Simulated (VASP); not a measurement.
# AgCl (Cmcm) in VASP: a series of runs

AgCl is run at these levels: PBE; tasks: single point.

All numbers are computed with VASP 6.6.1; they aren't measurements. Logs are shortened: lines on timing, memory, paths and dates and some standing lists are left out, and cuts for length are marked.

## 1. The cell of the first run

Symmetry: Cmcm, No. 63, orthorhombic system. Conventional cell: a = 3.742 Å, b = 11.113 Å, c = 3.924 Å, α = 90.00°, β = 90.00°, γ = 90.00°. Ag (site symmetry m2m) has 7 Cl at 2.73 to 3.24 Å and 6 Ag at 3.02 to 3.92 Å within 4.0 Å. Within 4.0 Å of Cl (site symmetry m2m) lie 7 Ag at 2.73 to 3.24 Å and 10 Cl at 3.58 to 3.92 Å.

## 2. Single point, PBE

The input, INCAR:

```
SYSTEM = AgCl
PREC = Accurate ; ENCUT = 520
EDIFF = 1E-6 ; ISMEAR = -1
SIGMA = 0.05 ; LREAL = .FALSE.
LASPH = .TRUE. ; NELM = 100
ALGO = Normal ; ISIF = 2
LWAVE = .FALSE. ; LCHARG = .FALSE.
GGA = PE ; NBANDS = 26
```

The input, KPOINTS:

```
Automatic mesh
0
G
  8 8 7
  0 0 0
```

The input, POSCAR:

```
AgCl
1.0
    1.8709097030     -5.5565952358      0.0000000000
    1.8709097030      5.5565952358      0.0000000000
    0.0000000000      0.0000000000      3.9240373500
Ag Cl
2 2
Direct
    0.6034446000      0.3965554000      0.2500000000
    0.3965554000      0.6034446000      0.7500000000
    0.1345512700      0.8654487300      0.7500000000
    0.8654487300      0.1345512700      0.2500000000
```

Potentials or basis: VASP PAW PBE potentials, release 64 (Ag, Cl).

The run is started by

```console
cat potpaw_PBE.64/Ag/POTCAR potpaw_PBE.64/Cl/POTCAR > POTCAR
mpirun -np 1 vasp_std > vasp.out
```

OUTCAR:

```text
SYSTEM = AgCl
   PREC = Accurate
   ENCUT = 520
   EDIFF = 1E-6
   ISMEAR = -1
   LREAL = .FALSE.
   LASPH = .TRUE.
   NELM = 100
   ISIF = 2
   GGA = PE

 ion  position               nearest neighbor table
   1  0.603  0.397  0.250-   3 2.73   3 2.73   3 2.73   3 2.73   4 2.91   2 3.02   2 3.02
   2  0.397  0.603  0.750-   4 2.73   4 2.73   4 2.73   4 2.73   3 2.91   1 3.02   1 3.02
   3  0.135  0.865  0.750-   1 2.73   1 2.73   1 2.73   1 2.73   2 2.91
   4  0.865  0.135  0.250-   2 2.73   2 2.73   2 2.73   2 2.73   1 2.91

  LATTYP: Found a base centered orthorhombic cell.
 ALAT       =     3.7418194060
 B/A-ratio  =     2.9699964819
 C/A-ratio  =     1.0486976853

  Lattice vectors:

 A1 = (   1.8709097030,  -5.5565952358,   0.0000000000)
 A2 = (   1.8709097030,   5.5565952358,   0.0000000000)
 A3 = (   0.0000000000,   0.0000000000,   3.9240373500)

Analysis of symmetry for initial positions (statically):
=====================================================================
 Subroutine PRICEL returns:
 Original cell was already a primitive cell.

 Routine SETGRP: Setting up the symmetry group for a
 base centered orthorhombic supercell.

 Subroutine GETGRP returns: Found  8 space group operations
 (whereof  4 operations were pure point group operations)
 out of a pool of  8 trial point group operations.

The static configuration has the point symmetry C_2h.
 The point group associated with its full space group is D_2h.

Analysis of symmetry for dynamics (positions and initial velocities):
=====================================================================
 Subroutine PRICEL returns:
 Original cell was already a primitive cell.

 Routine SETGRP: Setting up the symmetry group for a
 base centered orthorhombic supercell.

 Subroutine GETGRP returns: Found  8 space group operations
 (whereof  4 operations were pure point group operations)
 out of a pool of  8 trial point group operations.

The dynamic configuration has the point symmetry C_2h.
 The point group associated with its full space group is D_2h.

 Subroutine INISYM returns: Found  8 space group operations
 (whereof  4 operations are pure point group operations),
 and found     1 'primitive' translations

----------------------------------------------------------------------------------------

                                     Primitive cell

  volume of cell :      81.5877

  direct lattice vectors                    reciprocal lattice vectors
     1.870909703 -5.556595236  0.000000000     0.267249670 -0.089983160  0.000000000
     1.870909703  5.556595236  0.000000000     0.267249670  0.089983160  0.000000000
     0.000000000  0.000000000  3.924037350     0.000000000  0.000000000  0.254839572

  length of vectors
     5.863109562  5.863109562  3.924037350     0.281991764  0.281991764  0.254839572

  position of ions in fractional coordinates (direct lattice)
     0.603444600  0.396555400  0.250000000
     0.396555400  0.603444600  0.750000000
     0.134551270  0.865448730  0.750000000
     0.865448730  0.134551270  0.250000000

  ion indices of the primitive-cell ions
   primitive index   ion index
                 1           1
                 2           2
                 3           3
                 4           4

----------------------------------------------------------------------------------------

 KPOINTS: Automatic mesh

Automatic generation of k-mesh.
 Grid dimensions read from file:
 generate k-points for:    8    8    7

 Generating k-lattice:

  Cartesian coordinates                     Fractional coordinates (reciprocal lattice)
     0.033406209 -0.011247895  0.000000000     0.125000000  0.000000000  0.000000000
     0.033406209  0.011247895  0.000000000     0.000000000  0.125000000  0.000000000
     0.000000000  0.000000000  0.036405653     0.000000000  0.000000000  0.142857143

  Length of vectors
     0.035248971  0.035248971  0.036405653

  Shift w.r.t. Gamma in fractional coordinates (k-lattice)
     0.000000000  0.000000000  0.000000000

 Subroutine IBZKPT returns following result:
 ===========================================

 Found     84 irreducible k-points:

 Following reciprocal coordinates:
            Coordinates               Weight
  0.000000  0.000000  0.000000      1.000000
  0.125000  0.000000  0.000000      4.000000
  0.250000  0.000000  0.000000      4.000000
  0.375000 -0.000000  0.000000      4.000000
  0.500000  0.000000  0.000000      2.000000
  0.125000  0.125000  0.000000      2.000000
[... 16 lines left out ...]
  0.125000  0.000000  0.142857      8.000000
  0.250000  0.000000  0.142857      8.000000
 [... further k-points ...]
   k-points           NKPTS =     84   k-points in BZ     NKDIM =     84   number of bands    NBANDS=     26
   number of dos      NEDOS =    301   number of ions     NIONS =      4
   total plane-waves  NPLWV =  69120
   dimension x,y,z NGX =    48 NGY =   48 NGZ =   30
   dimension x,y,z NGXF=    96 NGYF=   96 NGZF=   60
   ions per type =               2   2
   NGX,Y,Z   is equivalent  to a cutoff of  13.61, 13.61, 12.71 a.u.
   NGXF,Y,Z  is equivalent  to a cutoff of  27.22, 27.22, 25.42 a.u.
 SYSTEM =  AgCl
   PREC   = accura    normal or accurate (medium, high low for compatibility)
   ISTART =      0    job   : 0-new  1-cont  2-samecut
   ICHARG =      2    charge: 1-file 2-atom 10-const
   ISPIN  =      1    spin polarized calculation?
   LNONCOLLINEAR =      F non collinear calculations
   LSORBIT =      F    spin-orbit coupling
   LASPH  =      T    aspherical Exc in radial PAW
   ENCUT  =  520.0 eV  38.22 Ry    6.18 a.u.  10.90 10.90  7.30*2*pi/ulx,y,z
   NELM   =    100;   NELMIN=  2; NELMDL= -5     # of ELM steps
   EDIFF  = 0.1E-05   stopping-criterion for ELM
   LREAL  =      F    real-space projection
   EDIFFG = 0.1E-04   stopping-criterion for IOM
   NSW    =      0    number of steps for IOM
   IBRION =     -1    ionic relax: 0-MD 1-quasi-New 2-CG
   NFREE  =      0    steps in history (QN), initial steepest desc. (CG)
   ISIF   =      2    stress and relaxation
   ISYM   =      2    0-nonsym 1-usesym 2-fastsym
   POTIM  = 0.5000    time-step for ionic-motion
   TEBEG  =    0.0;   TEEND  =   0.0 temperature during run
   PSTRESS=    0.0 pullay stress
   NELECT =      36.0000    total number of electrons
   NUPDOWN=      -1.0000    fix difference up-down
   EMIN   =  10.00;   EMAX   =-10.00  energy-range for DOS
   EFERMI =   0.00;   METHOD = LEGACY
   ISMEAR =    -1;   SIGMA  =   0.05  broadening in eV -4-tet -1-fermi 0-gaus
   EFERMI_NEDOS =   21; number of points for ismear=-14 and -15
   IALGO  =     38    algorithm
   IMIX   =      4    mixing-type and parameters
     AMIX     =   0.40;   BMIX     =  1.00
     AMIX_MAG =   1.60;   BMIX_MAG =  1.00
  volume/ion in A,a.u.               =      20.40       137.65
  Fermi-wavevector in a.u.,A,eV,Ry     =   1.246333  2.355228 21.134554  1.553346
  Thomas-Fermi vector in A             =   2.380515
   LORBIT       =      0    0 simple, 1 ext, 2 COOP (PROOUT), +10 PAW based schemes
   GGA     = PE    functional components
   LHFCALC =     F    Hartree Fock is set to
   AEXX    =    0.0000 exact exchange contribution
   IVDW    =     0    specifies the selected vdW correction
   LEPSILON=     F    determine dielectric tensor
   LRPA    =     F    only Hartree local field effects (RPA)
 non-spin polarized calculation
  energy-cutoff  :      520.00
  volume of cell :       81.59
 maximum number of plane-waves:      2225
 NGX is ok and might be reduce to    48

 number of electron      36.0000004 magnetization

 Free energy of the ion-electron system (eV)
  ---------------------------------------------------
  ext. energy  EPLUGINS =         0.00000000
  ---------------------------------------------------
  free energy    TOTEN  =       -10.64722515 eV

  energy without entropy =      -10.64714000  energy(sigma->0) =      -10.64718257

 E-fermi :   4.5508     XC(G=0): -10.2525

 val. band max:        4.2634553548   @ k =   0.2500   0.2500   0.0000
 cond. band min:       4.7232931294   @ k =   0.0000   0.0000   0.0000
 fundamental gap:      0.4598377746
 Fermi energy:         4.5508031985

 k-point     1 :       0.0000    0.0000    0.0000
  band No.  band energies     occupation
      1     -10.9175      2.00000
      2     -10.3129      2.00000
      3      -0.2705      2.00000
      4       0.8016      2.00000
      5       1.0085      2.00000
      6       1.1345      2.00000
[... 18 lines left out ...]
     25      14.4251      0.00000
     26      15.3034      0.00000

 k-point     2 :       0.1250    0.0000    0.0000
  band No.  band energies     occupation
      1     -10.8626      2.00000
      2     -10.2960      2.00000
      3      -0.2666      2.00000
      4       0.4431      2.00000
      5       0.5175      2.00000
      6       0.7757      2.00000
[... 18 lines left out ...]
     25      14.8030      0.00000
     26      15.2830      0.00000

 k-point     3 :       0.2500    0.0000    0.0000
  band No.  band energies     occupation
      1     -10.7199      2.00000
      2     -10.2597      2.00000
      3      -0.2920      2.00000
      4      -0.2634      2.00000
      5      -0.0309      2.00000
      6       0.0782      2.00000
[... 18 lines left out ...]
     25      14.4854      0.00000
     26      15.3834      0.00000

 k-point     4 :       0.3750   -0.0000    0.0000
  band No.  band energies     occupation
      1     -10.5544      2.00000
      2     -10.2375      2.00000
      3      -0.9218      2.00000
      4      -0.6731      2.00000
      5      -0.2076      2.00000
      6      -0.1596      2.00000
[... 18 lines left out ...]
     25      13.6978      0.00000
     26      15.3734      0.00000
[... 496 lines left out ...]
      1     -10.8569      2.00000
      2     -10.3054      2.00000
      3      -0.2229      2.00000
      4       0.3810      2.00000
      5       0.6438      2.00000
      6       0.9435      2.00000
[... 18 lines left out ...]
     25      13.8858      0.00000
     26      15.0396      0.00000

 k-point    23 :       0.1250    0.0000    0.1429
  band No.  band energies     occupation
      1     -10.8068      2.00000
      2     -10.2908      2.00000
      3      -0.2156      2.00000
      4       0.1387      2.00000
      5       0.4114      2.00000
      6       0.4979      2.00000
[... 18 lines left out ...]
     25      14.0911      0.00000
     26      14.1502      0.00000

 k-point    24 :       0.2500    0.0000    0.1429
  band No.  band energies     occupation
      1     -10.6770      2.00000
      2     -10.2595      2.00000
      3      -0.3163      2.00000
      4      -0.2868      2.00000
      5      -0.0919      2.00000
      6       0.1355      2.00000
[... 18 lines left out ...]
     25      13.8380      0.00000
     26      14.3772      0.00000

 [... further k-points ...]

------------------------ aborting loop because EDIFF is reached ----------------------------------------

  FORCE on cell =-STRESS in cart. coord.  units (eV):
  Direction    XX          YY          ZZ          XY          YZ          ZX
  --------------------------------------------------------------------------------------
  -------------------------------------------------------------------------------------
  Total        0.7641493      0.8483507      0.7587712      0.0000000      0.0000000      0.0000000
  in kB       15.0059700     16.6594750     14.9003589      0.0000000      0.0000000      0.0000000
  external PRESSURE =      15.5219346 kB  Pullay stress =       0.0000000 kB

 VOLUME and BASIS-vectors are now :
 -----------------------------------------------------------------------------
  energy-cutoff  :      520.00
  volume of cell :       81.59
      direct lattice vectors                 reciprocal lattice vectors
     1.870909703 -5.556595236  0.000000000     0.267249670 -0.089983160  0.000000000
     1.870909703  5.556595236  0.000000000     0.267249670  0.089983160  0.000000000
     0.000000000  0.000000000  3.924037350     0.000000000  0.000000000  0.254839572

 POSITION                                       TOTAL-FORCE (eV/Angst)
 -----------------------------------------------------------------------------------
      1.87091     -1.14960      0.98101         0.000000     -0.014229      0.000000
      1.87091      1.14960      2.94303         0.000000      0.014229     -0.000000
      1.87091      4.06130      2.94303         0.000000     -0.002345      0.000000
      1.87091     -4.06130      0.98101         0.000000      0.002345      0.000000
 -----------------------------------------------------------------------------------
    total drift:                                0.000000     -0.000000      0.000000

  FREE ENERGIE OF THE ION-ELECTRON SYSTEM (eV)
  ---------------------------------------------------
  free  energy   TOTEN  =       -10.6472251486 eV

  energy  without entropy=      -10.6471399953  energy(sigma->0) =      -10.64718257
```

Wall time 87 s (1 thread of Intel Xeon 6975P-C (Granite Rapids), shared host); peak memory 0.33 GiB.

Results:

```yaml
Free_energy: -10.6472 eV
Pressure: 1.6 GPa
Largest_force: 0.014 eV/Å
Band_gap_on_the_k_mesh: 0.46 eV (least direct gap 1.96 eV)
```

Forces on the atoms (eV/Å):
```
Ag   0.000 -0.014  0.000
Ag   0.000  0.014  0.000
Cl   0.000 -0.002  0.000
Cl   0.000  0.002  0.000
```

Stress tensor (GPa, compression positive):
```
1.50 0.00 0.00
0.00 1.67 0.00
0.00 0.00 1.49
```

Caveat: semilocal functionals underestimate gaps, and a narrow one can read as zero. A k mesh can miss the band edges.

## 3. Single point, PBE

This run uses another cell than the first one, of 20.80 Å³/atom.

The input, INCAR:

```
SYSTEM = AgCl
PREC = Accurate
ENCUT = 520
EDIFF = 1E-7
ISMEAR = -1
SIGMA = 0.05
LREAL = .FALSE.
LASPH = .TRUE.
NELM = 100
ALGO = Normal
ISIF = 2
LWAVE = .FALSE.
LCHARG = .FALSE.
GGA = PE
NBANDS = 26
```

KPOINTS is that of step 2.

The input, POSCAR:

```
AgCl
1.0
    1.8833001946     -5.5933949522      0.0000000000
    1.8833001946      5.5933949522      0.0000000000
    0.0000000000      0.0000000000      3.9500251097
Ag Cl
2 2
Direct
    0.6034446000      0.3965554000      0.2500000000
    0.3965554000      0.6034446000      0.7500000000
    0.1345512700      0.8654487300      0.7500000000
    0.8654487300      0.1345512700      0.2500000000
```

Potentials or basis: VASP PAW PBE potentials, release 64 (Ag, Cl).

The run is started by

```console
cat potpaw_PBE.64/Ag/POTCAR potpaw_PBE.64/Cl/POTCAR > POTCAR
mpirun -np 1 vasp_std > vasp.out
```

It took 91 s on 1 thread of Intel Xeon 6975P-C (Granite Rapids), shared host; peak memory 0.33 GiB.

The run converged. Its results:

| Property | Result |
| --- | --- |
| Free energy | -10.6584 eV |
| Pressure | 0.5 GPa |
| Largest force | 0.025 eV/Å |
| Band gap on the k mesh | 0.46 eV (least direct gap 1.92 eV) |

Forces in eV/Å, atoms in the order of the input:
```
Ag   0.000 -0.025  0.000
Ag   0.000  0.025  0.000
Cl   0.000  0.012  0.000
Cl   0.000 -0.012  0.000
```

Stress tensor (GPa, compression positive):
```
0.35 0.00 0.00
0.00 0.86 0.00
0.00 0.00 0.32
```

Levels at points of the mesh, in eV from the valence-band top:
```csv
k point,band 14,band 15,band 16,band 17,band 18,band 19,band 20,band 21,band 22,band 23
"(0.00, 0.00, 0.00)",-2.21,-2.15,-1.73,-1.62,-1.46,0.46,3.15,7.65,8.44,10.02
"(0.50, 0.00, 0.00)",-1.87,-1.28,-1.01,-0.07,-0.01,3.12,5.19,5.84,7.03,7.15
"(0.50, 0.50, 0.00)",-2.37,-1.94,-1.63,-1.58,-1.44,2.03,3.59,6.43,8.45,8.68
```

Caveat: semilocal functionals underestimate gaps, and a narrow one can read as zero.
